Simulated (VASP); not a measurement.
# ZnO (P6_3mc) in VASP: notebook

The runs below take ZnO through single point, with PBE.

All numbers are computed with VASP 6.6.1; they aren't measurements. Logs are shortened: lines on timing, memory, paths and dates and some standing lists are left out, and cuts for length are marked.

**Measured values to compare with.**

From “Electronic structure of alkaline earth and post-transition metal oxides”, 2009, arxiv:0908.1581, for a bulk crystal of ZnO: band gap 3.37 eV.

The runs below are set against these values where they give the same quantity.

## 1. The cell of the first run

Symmetry: P6_3mc, No. 186, hexagonal system. The conventional cell has a = 3.213 Å, b = 3.213 Å, c = 5.185 Å, α = 90.00°, β = 90.00°, γ = 120.00°. Zn (site symmetry 3m) has 4 O at 1.96 to 1.97 Å within 2.6 Å. Within 2.6 Å of O (site symmetry 3m) lie 4 Zn at 1.96 to 1.97 Å.

## 2. Single point, PBE (11.59 Å³/atom)

Contents of INCAR:

```
PREC     = Accurate       # precision mode
ENCUT    = 520            # plane-wave cutoff, eV
EDIFF    = 1E-7           # SCF threshold, eV
ISMEAR   = 0              # smearing method
SIGMA    = 0.02           # smearing width, eV
LREAL    = False          # projectors in reciprocal space
LASPH    = True           # aspherical terms in the spheres
NELM     = 80             # most SCF steps
ALGO     = Normal         # electronic algorithm
ISIF     = 2              # what is computed and relaxed
LWAVE    = False          # write WAVECAR
LCHARG   = False          # write CHGCAR
GGA      = PE             # functional
NBANDS   = 26             # bands
```

Contents of KPOINTS:

```
Automatic mesh
0
Gamma
  12 12 6
```

Contents of POSCAR:

```
ZnO
1.0
    3.2125490960      0.0000000000      0.0000000000
   -1.6062745480      2.7821491280      0.0000000000
    0.0000000000      0.0000000000      5.1852623915
Zn O
2 2
Direct
    0.3333333333      0.6666666667      0.4999697864
    0.6666666667      0.3333333333     -0.0000302136
    0.6666666667      0.3333333333      0.3790402136
    0.3333333333      0.6666666667      0.8790402136
```

Potentials or basis: VASP PAW PBE potentials, release 64 (Zn, O).

Started as:

```
$ cat potpaw_PBE.64/Zn/POTCAR potpaw_PBE.64/O/POTCAR > POTCAR
$ mpirun -np 1 vasp_std > vasp.out
```

OUTCAR:

```text
PREC = Accurate
   ENCUT = 520
   EDIFF = 1E-7
   ISMEAR = 0
   LREAL = False
   LASPH = True
   NELM = 80
   ISIF = 2
   GGA = PE

 ion  position               nearest neighbor table
   1  0.333  0.667  0.500-   3 1.96   3 1.96   3 1.96   4 1.97
   2  0.667  0.333  1.000-   4 1.96   4 1.96   4 1.96   3 1.97
   3  0.667  0.333  0.379-   1 1.96   1 1.96   1 1.96   2 1.97
   4  0.333  0.667  0.879-   2 1.96   2 1.96   2 1.96   1 1.97

  LATTYP: Found a hexagonal cell.
 ALAT       =     3.2125490960
 C/A-ratio  =     1.6140647930

  Lattice vectors:

 A1 = (   3.2125490960,   0.0000000000,   0.0000000000)
 A2 = (  -1.6062745480,   2.7821491280,   0.0000000000)
 A3 = (   0.0000000000,   0.0000000000,   5.1852623915)

Analysis of symmetry for initial positions (statically):
=====================================================================
 Subroutine PRICEL returns:
 Original cell was already a primitive cell.

 Routine SETGRP: Setting up the symmetry group for a
 hexagonal supercell.

 Subroutine GETGRP returns: Found 12 space group operations
 (whereof  6 operations were pure point group operations)
 out of a pool of 24 trial point group operations.

The static configuration has the point symmetry C_3v.
 The point group associated with its full space group is C_6v.

Analysis of symmetry for dynamics (positions and initial velocities):
=====================================================================
 Subroutine PRICEL returns:
 Original cell was already a primitive cell.

 Routine SETGRP: Setting up the symmetry group for a
 hexagonal supercell.

 Subroutine GETGRP returns: Found 12 space group operations
 (whereof  6 operations were pure point group operations)
 out of a pool of 24 trial point group operations.

The dynamic configuration has the point symmetry C_3v.
 The point group associated with its full space group is C_6v.

 Subroutine INISYM returns: Found 12 space group operations
 (whereof  6 operations are pure point group operations),
 and found     1 'primitive' translations

----------------------------------------------------------------------------------------

                                     Primitive cell

  volume of cell :      46.3448

  direct lattice vectors                    reciprocal lattice vectors
     3.212549096  0.000000000  0.000000000     0.311279289  0.179717182  0.000000000
    -1.606274548  2.782149128  0.000000000     0.000000000  0.359434363  0.000000000
     0.000000000  0.000000000  5.185262392     0.000000000  0.000000000  0.192854271

  length of vectors
     3.212549096  3.212549096  5.185262392     0.359434363  0.359434363  0.192854271

  position of ions in fractional coordinates (direct lattice)
     0.333333333  0.666666667  0.499969786
     0.666666667  0.333333333  0.999969786
     0.666666667  0.333333333  0.379040214
     0.333333333  0.666666667  0.879040214

  ion indices of the primitive-cell ions
   primitive index   ion index
                 1           1
                 2           2
                 3           3
                 4           4

----------------------------------------------------------------------------------------

 KPOINTS: Automatic mesh

Automatic generation of k-mesh.
 Grid dimensions read from file:
 generate k-points for:   12   12    6

 Generating k-lattice:

  Cartesian coordinates                     Fractional coordinates (reciprocal lattice)
     0.025939941  0.014976432  0.000000000     0.083333333  0.000000000  0.000000000
     0.000000000  0.029952864  0.000000000     0.000000000  0.083333333  0.000000000
     0.000000000  0.000000000  0.032142379     0.000000000  0.000000000  0.166666667

  Length of vectors
     0.029952864  0.029952864  0.032142379

  Shift w.r.t. Gamma in fractional coordinates (k-lattice)
     0.000000000  0.000000000  0.000000000

 Subroutine IBZKPT returns following result:
 ===========================================

 Found     76 irreducible k-points:

 Following reciprocal coordinates:
            Coordinates               Weight
  0.000000  0.000000  0.000000      1.000000
  0.083333  0.000000  0.000000      6.000000
  0.166667 -0.000000  0.000000      6.000000
  0.250000 -0.000000  0.000000      6.000000
  0.333333 -0.000000  0.000000      6.000000
  0.416667  0.000000  0.000000      6.000000
[... 16 lines left out ...]
  0.250000 -0.000000  0.166667     12.000000
  0.333333 -0.000000  0.166667     12.000000
 [... further k-points ...]
   k-points           NKPTS =     76   k-points in BZ     NKDIM =     76   number of bands    NBANDS=     26
   number of dos      NEDOS =    301   number of ions     NIONS =      4
   total plane-waves  NPLWV =  23040
   dimension x,y,z NGX =    24 NGY =   24 NGZ =   40
   dimension x,y,z NGXF=    48 NGYF=   48 NGZF=   80
   ions per type =               2   2
   NGX,Y,Z   is equivalent  to a cutoff of  12.42, 12.42, 12.82 a.u.
   NGXF,Y,Z  is equivalent  to a cutoff of  24.84, 24.84, 25.65 a.u.
 SYSTEM =  unknown system
   PREC   = accura    normal or accurate (medium, high low for compatibility)
   ISTART =      0    job   : 0-new  1-cont  2-samecut
   ICHARG =      2    charge: 1-file 2-atom 10-const
   ISPIN  =      1    spin polarized calculation?
   LNONCOLLINEAR =      F non collinear calculations
   LSORBIT =      F    spin-orbit coupling
   LASPH  =      T    aspherical Exc in radial PAW
   ENCUT  =  520.0 eV  38.22 Ry    6.18 a.u.   5.97  5.97  9.64*2*pi/ulx,y,z
   NELM   =     80;   NELMIN=  2; NELMDL= -5     # of ELM steps
   EDIFF  = 0.1E-06   stopping-criterion for ELM
   LREAL  =      F    real-space projection
   EDIFFG = 0.1E-05   stopping-criterion for IOM
   NSW    =      0    number of steps for IOM
   IBRION =     -1    ionic relax: 0-MD 1-quasi-New 2-CG
   NFREE  =      0    steps in history (QN), initial steepest desc. (CG)
   ISIF   =      2    stress and relaxation
   ISYM   =      2    0-nonsym 1-usesym 2-fastsym
   POTIM  = 0.5000    time-step for ionic-motion
   TEBEG  =    0.0;   TEEND  =   0.0 temperature during run
   PSTRESS=    0.0 pullay stress
   NELECT =      36.0000    total number of electrons
   NUPDOWN=      -1.0000    fix difference up-down
   EMIN   =  10.00;   EMAX   =-10.00  energy-range for DOS
   EFERMI =   0.00;   METHOD = LEGACY
   ISMEAR =     0;   SIGMA  =   0.02  broadening in eV -4-tet -1-fermi 0-gaus
   EFERMI_NEDOS =   21; number of points for ismear=-14 and -15
   IALGO  =     38    algorithm
   IMIX   =      4    mixing-type and parameters
     AMIX     =   0.40;   BMIX     =  1.00
     AMIX_MAG =   1.60;   BMIX_MAG =  1.00
  volume/ion in A,a.u.               =      11.59        78.19
  Fermi-wavevector in a.u.,A,eV,Ry     =   1.504904  2.843856 30.813590  2.264735
  Thomas-Fermi vector in A             =   2.615822
   LORBIT       =      0    0 simple, 1 ext, 2 COOP (PROOUT), +10 PAW based schemes
   GGA     = PE    functional components
   LHFCALC =     F    Hartree Fock is set to
   AEXX    =    0.0000 exact exchange contribution
   IVDW    =     0    specifies the selected vdW correction
   LEPSILON=     F    determine dielectric tensor
   LRPA    =     F    only Hartree local field effects (RPA)
 non-spin polarized calculation
 Gauss-broadening in eV      SIGMA  =   0.02
  energy-cutoff  :      520.00
  volume of cell :       46.34
 maximum number of plane-waves:      1272
 NGX is ok and might be reduce to    24

 number of electron      36.0000002 magnetization

 Free energy of the ion-electron system (eV)
  ---------------------------------------------------
  ext. energy  EPLUGINS =         0.00000000
  ---------------------------------------------------
  free energy    TOTEN  =       -17.75901489 eV

  energy without entropy =      -17.75901489  energy(sigma->0) =      -17.75901489

 E-fermi :   1.5871     XC(G=0): -11.0554

 val. band max:        1.4558659269   @ k =   0.0000   0.0000   0.0000
 cond. band min:       2.2741368664   @ k =   0.0000   0.0000   0.0000
 fundamental gap:      0.8182709394
 Fermi energy:         1.5870918985

 k-point     1 :       0.0000    0.0000    0.0000
  band No.  band energies     occupation
      1     -16.8616      2.00000
      2     -16.1007      2.00000
      3      -4.4075      2.00000
      4      -4.3799      2.00000
      5      -4.3799      2.00000
      6      -4.3326      2.00000
[... 18 lines left out ...]
     25      15.8079      0.00000
     26      15.8079      0.00000

 k-point     2 :       0.0833    0.0000    0.0000
  band No.  band energies     occupation
      1     -16.8210      2.00000
      2     -16.0824      2.00000
      3      -4.4340      2.00000
      4      -4.3565      2.00000
      5      -4.3451      2.00000
      6      -4.3054      2.00000
[... 18 lines left out ...]
     25      15.7205      0.00000
     26      15.9058      0.00000

 k-point     3 :       0.1667   -0.0000    0.0000
  band No.  band energies     occupation
      1     -16.7067      2.00000
      2     -16.0336      2.00000
      3      -4.5504      2.00000
      4      -4.2947      2.00000
      5      -4.2736      2.00000
      6      -4.2208      2.00000
[... 18 lines left out ...]
     25      15.6710      0.00000
     26      16.0009      0.00000

 k-point     4 :       0.2500   -0.0000    0.0000
  band No.  band energies     occupation
      1     -16.5408      2.00000
      2     -15.9720      2.00000
      3      -4.6691      2.00000
      4      -4.3038      2.00000
      5      -4.2188      2.00000
      6      -4.1056      2.00000
[... 18 lines left out ...]
     25      14.9925      0.00000
     26      15.8442      0.00000
[... 496 lines left out ...]
      1     -16.6632      2.00000
      2     -16.0801      2.00000
      3      -4.5863      2.00000
      4      -4.4196      2.00000
      5      -4.2845      2.00000
      6      -4.2416      2.00000
[... 18 lines left out ...]
     25      14.8174      0.00000
     26      15.7795      0.00000

 k-point    23 :       0.2500   -0.0000    0.1667
  band No.  band energies     occupation
      1     -16.5029      2.00000
      2     -16.0101      2.00000
      3      -4.7025      2.00000
      4      -4.4268      2.00000
      5      -4.2039      2.00000
      6      -4.1276      2.00000
[... 18 lines left out ...]
     25      14.9921      0.00000
     26      15.7111      0.00000

 k-point    24 :       0.3333   -0.0000    0.1667
  band No.  band energies     occupation
      1     -16.3274      2.00000
      2     -15.9491      2.00000
      3      -4.7635      2.00000
      4      -4.4666      2.00000
      5      -4.1356      2.00000
      6      -3.9907      2.00000
[... 18 lines left out ...]
     25      15.0417      0.00000
     26      15.6795      0.00000

 [... further k-points ...]
[... 5 lines left out ...]
  --------------------------------------------------------------------------------------
  -------------------------------------------------------------------------------------
  Total        3.0013687      3.0013687      2.9727509      0.0000000     -0.0000000      0.0000000
  in kB      103.7597743    103.7597743    102.7704335      0.0000000     -0.0000000      0.0000000
  external PRESSURE =     103.4299940 kB  Pullay stress =       0.0000000 kB

 VOLUME and BASIS-vectors are now :
 -----------------------------------------------------------------------------
  energy-cutoff  :      520.00
  volume of cell :       46.34
      direct lattice vectors                 reciprocal lattice vectors
     3.212549096  0.000000000  0.000000000     0.311279289  0.179717182  0.000000000
    -1.606274548  2.782149128  0.000000000     0.000000000  0.359434363  0.000000000
     0.000000000  0.000000000  5.185262392     0.000000000  0.000000000  0.192854271

 POSITION                                       TOTAL-FORCE (eV/Angst)
 -----------------------------------------------------------------------------------
     -0.00000      1.85477      2.59247        -0.000000      0.000000      0.003996
      1.60627      0.92738      5.18511         0.000000     -0.000000      0.003996
      1.60627      0.92738      1.96542        -0.000000     -0.000000     -0.003996
     -0.00000      1.85477      4.55805        -0.000000      0.000000     -0.003996
 -----------------------------------------------------------------------------------
    total drift:                                0.000001      0.000001     -0.000081

  FREE ENERGIE OF THE ION-ELECTRON SYSTEM (eV)
  ---------------------------------------------------
  free  energy   TOTEN  =       -17.7590148938 eV

  energy  without entropy=      -17.7590148938  energy(sigma->0) =      -17.75901489
```

Wall time 30 s (1 thread of Intel Xeon 6975P-C (Granite Rapids), shared host); peak memory 0.2 GiB.

Results:

```yaml
Free_energy: -17.7590 eV
Pressure: 10.3 GPa
Largest_force: 0.004 eV/Å
Band_gap_on_the_k_mesh: 0.82 eV
```

Forces in eV/Å, atoms in the order of the input:
```
Zn   0.000  0.000  0.004
Zn   0.000  0.000  0.004
O    0.000  0.000 -0.004
O    0.000  0.000 -0.004
```

Caveat: the cell stands under pressure.

[end of part 1 of 2]
